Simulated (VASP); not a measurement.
# CmPd3 (Pm-3m) in VASP: equation of state

How stiff is CmPd3 in PBE, and what volume does it want? The cell is scaled to several volumes.

Program: VASP 6.6.1. These are calculated values, not measurements. Logs are shortened: lines on timing, memory, paths and dates and some standing lists are left out, and cuts for length are marked.

## Step 1: The cell of the first run

It takes space group Pm-3m (No. 221, cubic). The conventional cell has a = 4.091 Å, b = 4.091 Å, c = 4.091 Å, α = 90.00°, β = 90.00°, γ = 90.00°. Cm (site symmetry m-3m) has 12 Pd at 2.89 Å within 3.8 Å. Pd (site symmetry 4/mmm) has 4 Cm at 2.89 Å and 8 Pd at 2.89 Å within 3.8 Å.

## Step 2: Equation of state, PBE, collinear spin, 17.12 Å³/atom (17.12 Å³/atom)

INCAR reads:

```
SYSTEM = CmPd3
PREC = Accurate
ENCUT = 520
EDIFF = 1E-7
ISMEAR = -1
SIGMA = 0.05
LREAL = .False.
LASPH = .True.
NELM = 100
ALGO = Normal
ISIF = 2
LWAVE = .False.
LCHARG = .False.
ISPIN = 2
MAGMOM = 7 0 0 0
LORBIT = 11
LMAXMIX = 6
GGA = PE
NBANDS = 36
```

KPOINTS reads:

```
Automatic mesh
0
Gamma
  7 7 7
  0 0 0
```

POSCAR reads:

```
CmPd3
1.0
    4.0909525889      0.0000000000      0.0000000000
    0.0000000000      4.0909525889      0.0000000000
    0.0000000000      0.0000000000      4.0909525889
Cm Pd
1 3
Direct
    0.0000000000      0.0000000000      0.0000000000
    0.5000000000      0.5000000000      0.0000000000
    0.5000000000      0.0000000000      0.5000000000
    0.0000000000      0.5000000000      0.5000000000
```

Potentials or basis: VASP PAW PBE potentials, release 64 (Cm, Pd).

The run is started by

```sh
$ cat potpaw_PBE.64/Cm/POTCAR potpaw_PBE.64/Pd/POTCAR > POTCAR
$ mpirun -np 1 vasp_std > vasp.out
```

OUTCAR:

```text
SYSTEM = CmPd3
   PREC = Accurate
   ENCUT = 520
   EDIFF = 1E-7
   ISMEAR = -1
   LREAL = .False.
   LASPH = .True.
   NELM = 100
   ISIF = 2
   ISPIN = 2
   LORBIT = 11
   GGA = PE

 Found     20 irreducible k-points:

 Following reciprocal coordinates:
            Coordinates               Weight
  0.000000  0.000000  0.000000      1.000000
  0.142857  0.000000  0.000000      6.000000
  0.285714  0.000000  0.000000      6.000000
  0.428571  0.000000  0.000000      6.000000
  0.142857  0.142857  0.000000     12.000000
  0.285714  0.142857  0.000000     24.000000
   k-points           NKPTS =     20   k-points in BZ     NKDIM =     20   number of bands    NBANDS=     36
   number of dos      NEDOS =    301   number of ions     NIONS =      4
   total plane-waves  NPLWV =  27000
   dimension x,y,z NGX =    30 NGY =   30 NGZ =   30
   dimension x,y,z NGXF=    60 NGYF=   60 NGZF=   60
   ions per type =               1   3
   NGX,Y,Z   is equivalent  to a cutoff of  12.19, 12.19, 12.19 a.u.
   NGXF,Y,Z  is equivalent  to a cutoff of  24.38, 24.38, 24.38 a.u.
 SYSTEM =  CmPd3
   PREC   = accura    normal or accurate (medium, high low for compatibility)
   ISTART =      0    job   : 0-new  1-cont  2-samecut
   ICHARG =      2    charge: 1-file 2-atom 10-const
   ISPIN  =      2    spin polarized calculation?
   LNONCOLLINEAR =      F non collinear calculations
   LSORBIT =      F    spin-orbit coupling
   LASPH  =      T    aspherical Exc in radial PAW
   ENCUT  =  520.0 eV  38.22 Ry    6.18 a.u.   7.61  7.61  7.61*2*pi/ulx,y,z
   NELM   =    100;   NELMIN=  2; NELMDL= -5     # of ELM steps
   EDIFF  = 0.1E-06   stopping-criterion for ELM
   LREAL  =      F    real-space projection
   EDIFFG = 0.1E-05   stopping-criterion for IOM
   NSW    =      0    number of steps for IOM
   IBRION =     -1    ionic relax: 0-MD 1-quasi-New 2-CG
   NFREE  =      0    steps in history (QN), initial steepest desc. (CG)
   ISIF   =      2    stress and relaxation
   ISYM   =      2    0-nonsym 1-usesym 2-fastsym
   POTIM  = 0.5000    time-step for ionic-motion
   TEBEG  =    0.0;   TEEND  =   0.0 temperature during run
   PSTRESS=    0.0 pullay stress
   NELECT =      48.0000    total number of electrons
   NUPDOWN=      -1.0000    fix difference up-down
   EMIN   =  10.00;   EMAX   =-10.00  energy-range for DOS
   EFERMI =   0.00;   METHOD = LEGACY
   ISMEAR =    -1;   SIGMA  =   0.05  broadening in eV -4-tet -1-fermi 0-gaus
   EFERMI_NEDOS =   21; number of points for ismear=-14 and -15
   IALGO  =     38    algorithm
   IMIX   =      4    mixing-type and parameters
     AMIX     =   0.40;   BMIX     =  1.00
     AMIX_MAG =   1.60;   BMIX_MAG =  1.00
  volume/ion in A,a.u.               =      17.12       115.51
  Fermi-wavevector in a.u.,A,eV,Ry     =   1.454334  2.748293 28.777507  2.115087
  Thomas-Fermi vector in A             =   2.571497
   LORBIT       =     11    0 simple, 1 ext, 2 COOP (PROOUT), +10 PAW based schemes
   GGA     = PE    functional components
   LHFCALC =     F    Hartree Fock is set to
   AEXX    =    0.0000 exact exchange contribution
   IVDW    =     0    specifies the selected vdW correction
   LEPSILON=     F    determine dielectric tensor
   LRPA    =     F    only Hartree local field effects (RPA)
 spin polarized calculation
  energy-cutoff  :      520.00
  volume of cell :       68.47
 maximum number of plane-waves:      1861
   NGX = 15   NGY = 15   NGZ = 15

 number of electron      48.0000022 magnetization      -0.5581618

 number of electron      48.0000022 magnetization       1.1624730

 Free energy of the ion-electron system (eV)
  ---------------------------------------------------
  ext. energy  EPLUGINS =         0.00000000
  ---------------------------------------------------
  free energy    TOTEN  =       -32.26048651 eV

  energy without entropy =      -32.13700051  energy(sigma->0) =      -32.19874351

 E-fermi :  10.6287     XC(G=0): -12.8372

 val. band max:       10.6281663997   @ k =   0.4286   0.4286   0.0000
 cond. band min:      10.6339915724   @ k =   0.2857   0.2857   0.1429
 fundamental gap:      0.0058251727
 Fermi energy:        10.6287276481

 spin component 1

 k-point     1 :       0.0000    0.0000    0.0000
  band No.  band energies     occupation
      1     -39.0631      1.00000
      2      -9.3005      1.00000
      3      -9.3004      1.00000
      4      -9.3004      1.00000
      5       3.9143      1.00000
      6       5.4732      1.00000
[... 28 lines left out ...]
     35      17.8765      0.00000
     36      21.7973      0.00000

 k-point     2 :       0.1429    0.0000    0.0000
  band No.  band energies     occupation
      1     -39.0622      1.00000
      2      -9.3583      1.00000
      3      -9.3064      1.00000
      4      -9.3063      1.00000
      5       4.2068      1.00000
      6       5.6318      1.00000
[... 28 lines left out ...]
     35      17.9816      0.00000
     36      20.7482      0.00000

 k-point     3 :       0.2857    0.0000    0.0000
  band No.  band energies     occupation
      1     -39.0602      1.00000
      2      -9.4844      1.00000
      3      -9.3196      1.00000
      4      -9.3195      1.00000
      5       4.9765      1.00000
      6       6.0407      1.00000
[... 28 lines left out ...]
     35      18.7888      0.00000
     36      19.5938      0.00000

 k-point     4 :       0.4286    0.0000    0.0000
  band No.  band energies     occupation
      1     -39.0586      1.00000
      2      -9.5819      1.00000
      3      -9.3301      1.00000
      4      -9.3301      1.00000
      5       5.8840      1.00000
      6       6.3416      1.00000
[... 28 lines left out ...]
     35      20.0515      0.00000
     36      20.0515      0.00000

 k-point     5 :       0.1429    0.1429    0.0000
  band No.  band energies     occupation
      1     -39.0614      1.00000
      2      -9.3752      1.00000
      3      -9.3456      1.00000
      4      -9.3121      1.00000
      5       4.4810      1.00000
      6       5.7602      1.00000
[... 28 lines left out ...]
     35      18.8587      0.00000
     36      21.0106      0.00000

 k-point     6 :       0.2857    0.1429    0.0000
  band No.  band energies     occupation
      1     -39.0595      1.00000
      2      -9.4814      1.00000
      3      -9.3624      1.00000
      4      -9.3248      1.00000
      5       5.2057      1.00000
      6       6.1176      1.00000
[... 28 lines left out ...]
     35      19.7659      0.00000
     36      20.0240      0.00000

 [... further k-points ...]

 spin component 2

 k-point     1 :       0.0000    0.0000    0.0000
  band No.  band energies     occupation
      1     -38.5234      1.00000
      2      -8.9139      1.00000
      3      -8.9138      1.00000
      4      -8.9138      1.00000
      5       3.9641      1.00000
      6       5.5077      1.00000
[... 28 lines left out ...]
     35      18.0387      0.00000
     36      21.8563      0.00000

 k-point     2 :       0.1429    0.0000    0.0000
  band No.  band energies     occupation
      1     -38.5225      1.00000
      2      -8.9747      1.00000
      3      -8.9201      1.00000
      4      -8.9200      1.00000
      5       4.2581      1.00000
      6       5.6678      1.00000
[... 28 lines left out ...]
     35      18.1380      0.00000
     36      20.9324      0.00000

 k-point     3 :       0.2857    0.0000    0.0000
  band No.  band energies     occupation
      1     -38.5204      1.00000
      2      -9.1071      1.00000
      3      -8.9339      1.00000
      4      -8.9338      1.00000
      5       5.0306      1.00000
      6       6.0778      1.00000
[... 28 lines left out ...]
     35      18.9207      0.00000
     36      19.7828      0.00000

 k-point     4 :       0.4286    0.0000    0.0000
  band No.  band energies     occupation
      1     -38.5187      1.00000
      2      -9.2093      1.00000
      3      -8.9450      1.00000
      4      -8.9449      1.00000
      5       5.9444      1.00000
      6       6.3885      1.00000
[... 28 lines left out ...]
     35      20.1732      0.00000
     36      20.1732      0.00000

 k-point     5 :       0.1429    0.1429    0.0000
  band No.  band energies     occupation
      1     -38.5216      1.00000
      2      -8.9924      1.00000
      3      -8.9613      1.00000
      4      -8.9260      1.00000
      5       4.5336      1.00000
      6       5.7954      1.00000
[... 28 lines left out ...]
     35      18.9878      0.00000
     36      21.1711      0.00000

 k-point     6 :       0.2857    0.1429    0.0000
  band No.  band energies     occupation
      1     -38.5197      1.00000
      2      -9.1039      1.00000
      3      -8.9789      1.00000
      4      -8.9394      1.00000
      5       5.2611      1.00000
      6       6.1519      1.00000
[... 28 lines left out ...]
     35      19.8763      0.00000
     36      20.2013      0.00000

 [... further k-points ...]
[... 5 lines left out ...]
  --------------------------------------------------------------------------------------
  -------------------------------------------------------------------------------------
  Total        1.6794572      1.6794572      1.6794572      0.0000000      0.0000000     -0.0000000
  in kB       39.3012336     39.3012336     39.3012336      0.0000000      0.0000000     -0.0000000
  external PRESSURE =      39.3012336 kB  Pullay stress =       0.0000000 kB

 VOLUME and BASIS-vectors are now :
 -----------------------------------------------------------------------------
  energy-cutoff  :      520.00
  volume of cell :       68.47
      direct lattice vectors                 reciprocal lattice vectors
     4.090952589  0.000000000  0.000000000     0.244441845  0.000000000  0.000000000
     0.000000000  4.090952589  0.000000000     0.000000000  0.244441845  0.000000000
     0.000000000  0.000000000  4.090952589     0.000000000  0.000000000  0.244441845

 POSITION                                       TOTAL-FORCE (eV/Angst)
 -----------------------------------------------------------------------------------
      0.00000      0.00000      0.00000         0.000000      0.000000      0.000000
      2.04548      2.04548      0.00000         0.000000      0.000000      0.000000
      2.04548      0.00000      2.04548         0.000000      0.000000      0.000000
      0.00000      2.04548      2.04548         0.000000      0.000000      0.000000
 -----------------------------------------------------------------------------------
    total drift:                                0.000000      0.000000     -0.000000

  FREE ENERGIE OF THE ION-ELECTRON SYSTEM (eV)
  ---------------------------------------------------
  free  energy   TOTEN  =       -32.2604865132 eV

  energy  without entropy=      -32.1370005127  energy(sigma->0) =      -32.19874351

 total charge

# of ion       s       p       d       f       tot
--------------------------------------------------
    1        2.234   6.265   0.871   7.128  16.498
    2        0.506   0.412   8.568   0.000   9.486
    3        0.506   0.412   8.568   0.000   9.486
    4        0.506   0.412   8.568   0.000   9.486
--------------------------------------------------
tot          3.752   7.501  26.576   7.128  44.957

 magnetization (x)

# of ion       s       p       d       f       tot
--------------------------------------------------
    1        0.005  -0.009   0.026   0.973   0.994
    2        0.003   0.012   0.031   0.000   0.045
    3        0.003   0.012   0.031   0.000   0.045
    4        0.003   0.012   0.031   0.000   0.045
--------------------------------------------------
tot          0.013   0.026   0.118   0.973   1.131
```

It took 4.1 min on 1 thread of Intel Xeon Platinum 8488C (Sapphire Rapids), shared host; peak memory 0.25 GiB.

What came out:

```
Free energy                                           : -32.2605 eV
Pressure                                              : 3.9 GPa
Net moment                                            : 1.16 μB per cell
Site moments                                          : Cm +0.99; Pd +0.04 μB
Valence electrons inside the program's atomic spheres : Cm 16.50; Pd 9.49
```

Caveat: the magnetic or orbital state may not be the lowest; the cell stands under pressure; spin-orbit coupling is left out, which moves the levels of the heavy elements.

## Step 3: Equation of state, PBE, collinear spin, 17.47 Å³/atom (17.47 Å³/atom)

INCAR reads:

```
SYSTEM = CmPd3
PREC = Accurate
ENCUT = 520
EDIFF = 1E-7
ISMEAR = -1
SIGMA = 0.05
LREAL = .FALSE.
LASPH = .TRUE.
NELM = 150
ALGO = Normal
ISIF = 2
LWAVE = .FALSE.
LCHARG = .FALSE.
ISPIN = 2
MAGMOM = 7 0 0 0
LORBIT = 11
LMAXMIX = 6
GGA = PE
NBANDS = 36
```

KPOINTS reads:

```
Automatic mesh
0
G
  7 7 7
  0 0 0
```

POSCAR reads:

```
CmPd3
1.0
    4.1191669466      0.0000000000      0.0000000000
    0.0000000000      4.1191669466      0.0000000000
    0.0000000000      0.0000000000      4.1191669466
Cm Pd
1 3
Direct
    0.0000000000      0.0000000000      0.0000000000
    0.5000000000      0.5000000000      0.0000000000
    0.5000000000      0.0000000000      0.5000000000
    0.0000000000      0.5000000000      0.5000000000
```

Potentials or basis: VASP PAW PBE potentials, release 64 (Cm, Pd).

The run is started by

```sh
$ cat potpaw_PBE.64/Cm/POTCAR potpaw_PBE.64/Pd/POTCAR > POTCAR
$ mpirun -np 1 vasp_std > vasp.out
```

Wall time 3.8 min (1 thread of Intel Xeon Platinum 8488C (Sapphire Rapids), shared host); peak memory 0.26 GiB.

Results (log left out):

```
Free energy                                           : -32.2831 eV
Pressure                                              : 0.9 GPa
Net moment                                            : 1.16 μB per cell
Site moments                                          : Cm +1.00; Pd +0.04 μB
Valence electrons inside the program's atomic spheres : Cm 16.45; Pd 9.45
```

Caveat: the magnetic or orbital state may not be the lowest; spin-orbit coupling is left out, which moves the levels of the heavy elements.

## Step 4: Equation of state, PBE, collinear spin, 18.19 Å³/atom (18.19 Å³/atom)

INCAR reads:

```
PREC = Accurate ; ENCUT = 520
EDIFF = 1E-7 ; ISMEAR = -1
SIGMA = 0.05 ; LREAL = F
LASPH = T ; NELM = 120
ALGO = Normal ; ISIF = 2
LWAVE = F ; LCHARG = F
ISPIN = 2 ; MAGMOM = 7 0 0 0
LORBIT = 11 ; LMAXMIX = 6
GGA = PE ; NBANDS = 36
```

KPOINTS reads:

```
regular mesh
0
Gamma
  7 7 7
```

POSCAR reads:

```
CmPd3
1.0
    4.1744643765      0.0000000000      0.0000000000
    0.0000000000      4.1744643765      0.0000000000
    0.0000000000      0.0000000000      4.1744643765
Cm Pd
1 3
Direct
    0.0000000000      0.0000000000      0.0000000000
    0.5000000000      0.5000000000      0.0000000000
    0.5000000000      0.0000000000      0.5000000000
    0.0000000000      0.5000000000      0.5000000000
```

The run is started by

```sh
$ cat potpaw_PBE.64/Cm/POTCAR potpaw_PBE.64/Pd/POTCAR > POTCAR
$ mpirun -np 1 vasp_std > vasp.out
```

Run time: 2.2 min. Hardware: 1 thread of Intel Xeon Platinum 8488C (Sapphire Rapids), shared host; peak memory 0.26 GiB.

Results (log left out):

* Free energy: -32.2558 eV
* Pressure: -4.1 GPa
* Net moment: 1.17 μB per cell
* Site moments: Cm +1.00; Pd +0.04 μB
* Valence electrons inside the program's atomic spheres: Cm 16.37; Pd 9.39

Caveat: the magnetic or orbital state may not be the lowest; the cell stands under tension; spin-orbit coupling is left out, which moves the levels of the heavy elements.

## Step 5: Equation of state, PBE, collinear spin, 18.54 Å³/atom (18.54 Å³/atom)

INCAR reads:

```
ALGO     = Normal         # electronic algorithm
EDIFF    = 1E-7           # SCF threshold, eV
ENCUT    = 520            # plane-wave cutoff, eV
GGA      = PE             # functional
ISIF     = 2              # what is computed and relaxed
ISMEAR   = -1             # smearing method
ISPIN    = 2              # spin polarisation
LASPH    = T              # aspherical terms in the spheres
LCHARG   = F              # write CHGCAR
LMAXMIX  = 6              # l up to which the mixer works
LORBIT   = 11             # projections on sites
LREAL    = F              # projectors in reciprocal space
LWAVE    = F              # write WAVECAR
MAGMOM   = 7 0 0 0        # initial moments
NBANDS   = 36             # bands
NELM     = 150            # most SCF steps
PREC     = Accurate       # precision mode
SIGMA    = 0.05           # smearing width, eV
```

KPOINTS reads:

```
k-points
0
Gamma
  7 7 7
```

POSCAR reads:

```
CmPd3
1.0
    4.2015720476      0.0000000000      0.0000000000
    0.0000000000      4.2015720476      0.0000000000
    0.0000000000      0.0000000000      4.2015720476
Cm Pd
1 3
Direct
    0.0000000000      0.0000000000      0.0000000000
    0.5000000000      0.5000000000      0.0000000000
    0.5000000000      0.0000000000      0.5000000000
    0.0000000000      0.5000000000      0.5000000000
```

The run is started by

```sh
$ cat potpaw_PBE.64/Cm/POTCAR potpaw_PBE.64/Pd/POTCAR > POTCAR
$ mpirun -np 1 vasp_std > vasp.out
```

Wall time 2.5 min (1 thread of Intel Xeon Platinum 8488C (Sapphire Rapids), shared host); peak memory 0.27 GiB.

It converged, with:

```
Free energy                                           : -32.6891 eV
Pressure                                              : -5.0 GPa
Net moment                                            : -0.91 μB per cell
Site moments                                          : Cm -1.10; Pd +0.07 μB
Valence electrons inside the program's atomic spheres : Cm 16.34; Pd 9.37
```

Caveat: the magnetic or orbital state may not be the lowest; the cell stands under tension; spin-orbit coupling is left out, which moves the levels of the heavy elements.

## Step 6: Equation of state, PBE, collinear spin, 18.90 Å³/atom (18.90 Å³/atom)

INCAR reads:

```
SYSTEM = CmPd3
ALGO = Normal
EDIFF = 1E-7
ENCUT = 520
GGA = PE
ISIF = 2
ISMEAR = -1
ISPIN = 2
LASPH = .TRUE.
LCHARG = .FALSE.
LMAXMIX = 6
LORBIT = 11
LREAL = .FALSE.
LWAVE = .FALSE.
MAGMOM = 7 0 0 0
NBANDS = 36
NELM = 150
PREC = Accurate
SIGMA = 0.05
```

KPOINTS reads:

```
k-points
0
G
  7 7 7
  0 0 0
```

POSCAR reads:

```
CmPd3
1.0
    4.2283343746      0.0000000000      0.0000000000
    0.0000000000      4.2283343746      0.0000000000
    0.0000000000      0.0000000000      4.2283343746
Cm Pd
1 3
Direct
    0.0000000000      0.0000000000      0.0000000000
    0.5000000000      0.5000000000      0.0000000000
    0.5000000000      0.0000000000      0.5000000000
    0.0000000000      0.5000000000      0.5000000000
```

Potentials or basis: VASP PAW PBE potentials, release 64 (Cm, Pd).

The run is started by

```sh
$ cat potpaw_PBE.64/Cm/POTCAR potpaw_PBE.64/Pd/POTCAR > POTCAR
$ mpirun -np 1 vasp_std > vasp.out
```

It took 2.8 min on 1 thread of Intel Xeon Platinum 8488C (Sapphire Rapids), shared host; peak memory 0.27 GiB.

It converged, with:

- Free energy: -32.1505 eV
- Pressure: -7.9 GPa
- Net moment: 1.17 μB per cell
- Site moments: Cm +1.01; Pd +0.04 μB
- Valence electrons inside the program's atomic spheres: Cm 16.31; Pd 9.33

Caveat: the magnetic or orbital state may not be the lowest; the cell stands under tension; spin-orbit coupling is left out, which moves the levels of the heavy elements.

## Step 7: Equation of state, PBE, collinear spin

This run uses another cell than the first one, of 17.83 Å³/atom.

Potentials or basis: VASP PAW PBE potentials, release 64 (Cm, Pd).

No new run: the results of the series are fitted here.

What came out:

```yaml
Equilibrium_volume: "18.41 Å³/atom (rough: see the caveat)"
Bulk_modulus: 1311 GPa (rough)
```

Energy against volume, from the lowest point:
```tsv
volume (Å³/atom)	energy (meV/atom)
17.116	107.15
17.473	101.51
17.830	102.15
18.186	108.32
18.543	0.00
18.899	134.64
```

Caveat: the fit is doubtful: noisy points or a state that changes with volume; the magnetic or orbital state may not be the lowest; spin-orbit coupling is left out, which moves the levels of the heavy elements.
